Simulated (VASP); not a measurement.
**NbInSe4: single point with PBE**

Crystal: NbInSe4.

```
CELL_PARAMETERS angstrom
0.00000 4.07880 4.07880
4.07880 0.00000 4.07880
4.07880 4.07880 0.00000
ATOMIC_POSITIONS crystal
Nb 0.50000 0.50000 0.50000
In 0.25000 0.25000 0.25000
Se 0.87451 0.37648 0.87451
Se 0.87451 0.87451 0.37648
Se 0.87451 0.87451 0.87451
Se 0.37648 0.87451 0.87451
```

The cell was generated, and may not be a known phase.

- Program: VASP 6.6.1
- Task: single point
- Functional: PBE
- Potentials or basis: VASP PAW PBE potentials, release 64 (Nb_sv, In_d, Se)
- Cutoff: 500 eV
- k mesh: 8 × 8 × 8
- Occupations: gaussian, width 0.1 eV
- Spin: collinear spin
- Starting moments: [2.75, 0.0, -0.13, -0.13, -0.13, -0.13] μB

```yaml
Pressure: 0.0 GPa
Net_moment: 3.03 μB per cell
Site_moments: Nb +2.09; In +0.05; Se -0.02 μB
Valence_electrons_inside_the_program's_atomic_spheres: Nb 10.51; In 11.25; Se 3.69
```

Levels at points of the mesh, in eV from the Fermi level:
Spin up:
```
           k point  band 24  band 25  band 26  band 27  band 28  band 29  band 30  band 31
(0.00, 0.00, 0.00)     0.47     0.47     0.86     0.86     0.86     1.12     1.12     1.12
(0.50, 0.00, 0.00)    -0.44    -0.44    -0.15     0.19     0.19     0.63     0.94     1.88
(0.50, 0.50, 0.00)    -0.97    -0.87    -0.87    -0.70    -0.21     0.82     1.74     1.74
```
Spin down:
```tsv
k point	band 20	band 21	band 22	band 23	band 24	band 25	band 26	band 27	band 28	band 29
(0.00, 0.00, 0.00)	-4.39	0.31	0.31	0.31	0.79	0.79	0.79	2.06	2.06	2.09
(0.50, 0.00, 0.00)	-2.60	-2.60	-2.60	-2.34	0.86	0.97	0.97	1.05	1.64	1.71
(0.50, 0.50, 0.00)	-2.79	-2.63	-2.63	-2.35	-0.97	0.60	0.60	0.75	1.61	1.76
```

Run time: 9.1 min on 1 thread of Oxide Virtual Turin-like Processor, with other jobs on the host, peak memory 0.41 GiB.

Caveat: spin-orbit coupling is left out, which moves the levels of the heavy elements.
